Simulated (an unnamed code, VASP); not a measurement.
MgO2: VASP beside the unnamed code

POSCAR

```
MgO2
1.0
    1.5245229652      0.8801837444      3.4939788749
   -1.5245229652      0.8801837444      3.4939788749
    0.0000000000     -1.7603674887      3.4939788749
Mg O
1 2
Direct
    0.0000000000      0.0000000000      0.0000000000
    0.4287860000      0.4287860000      0.4287860000
    0.5712140000      0.5712140000      0.5712140000
```

File INCAR.step1:

```
PREC = Accurate
ENCUT = 920
ISMEAR = 0
SIGMA = 0.05
LREAL = False
LASPH = True
NELM = 120
NBANDS = 18
GGA = PE
ALGO = Normal
EDIFF = 1E-5
LWAVE = True
LCHARG = False
GGA_COMPAT = False
```

Contents of INCAR.step2:

```
PREC = Accurate
ENCUT = 920
EDIFF = 1E-6
ISMEAR = 0
SIGMA = 0.05
LREAL = False
LASPH = True
NELM = 120
ALGO = Normal
ISIF = 2
LWAVE = False
LCHARG = False
METAGGA = R2SCAN
LMIXTAU = True
NBANDS = 18
ISTART = 1
GGA_COMPAT = False
```

KPOINTS

```
regular mesh
0
Gamma
  12 12 12
```

Input for the unnamed code:

```yaml
crystal:
  lattice:
    - [1.5245229652, 0.8801837444, 3.4939788749]
    - [-1.5245229652, 0.8801837444, 3.4939788749]
    - [0.0, -1.7603674887, 3.4939788749]
  atoms:
    - { symbol: Mg, position: [0.0, 0.0, 0.0] }
    - { symbol: O, position: [0.428786, 0.428786, 0.428786] }
    - { symbol: O, position: [0.571214, 0.571214, 0.571214] }
basis:
  ecutwfc: 500
kpoints:
  mp_grid: { grid: [12, 12, 12] }
hamiltonian:
  xc: r2scan
scf:
  occupations: { method: gaussian, width: 0.05 }
output:
  forces: true
  stress: true
  eigenvalues: true
```

Change from the starting cell: strain -0.050 along x and y, +0.000 along z, atoms carried along.

Alike in both runs: task single point; functional r2SCAN; k mesh 12 × 12 × 12; occupations gaussian, width 0.05 eV; no spin polarisation.

|  | VASP | unnamed code |
| --- | --- | --- |
| version | VASP 6.6.1 | unnamed code |
| potentials or method | VASP PAW PBE potentials, release 64 (Mg_sv, O) | scalar-relativistic, plane waves, PAW |
| plane-wave cutoff (eV) | 920 | 500 |
| valence electrons in the cell | 22 | 22 |

The unnamed code gave:

* gap on the k mesh at the Fermi level (eV): 2.76
* least direct gap on the mesh (eV): 2.76
* pressure (GPa): 7.1
* traceless stress, the component that is largest in VASP (GPa): -11.28
* rms of the force components (eV/Å): 0.454

Q: Which values does VASP return?

A: gap on the k mesh at the Fermi level (eV): 2.74; least direct gap on the mesh (eV): 2.74; pressure (GPa): 8.1; traceless stress, the component that is largest in VASP (GPa): -10.15; rms of the force components (eV/Å): 0.375.

VASP's potentials were made for PBE, not for r2SCAN. Atom by atom the forces differ by 0.079 eV/Å (rms over components).

Cost of the runs:

|  | VASP | unnamed code |
| --- | --- | --- |
| wall time | not given | 11 s |
| run on | 1 core | 1 thread |
| processor | AMD EPYC 9R45 (Zen 5) | AMD EPYC (Zen 3) |
| launch command | `mpirun -np 1 vasp_std > vasp.out` | `dft run input.yaml --threads 1 --pin off --max-ram 2560MiB --backend cpu --events-out ev --progress --plain --runs-dir out` |

Each run was timed once on a shared host, so it is rough. A run may also have computed things that aren't shown. The unnamed code was a development build. These times show the scale of the cost.
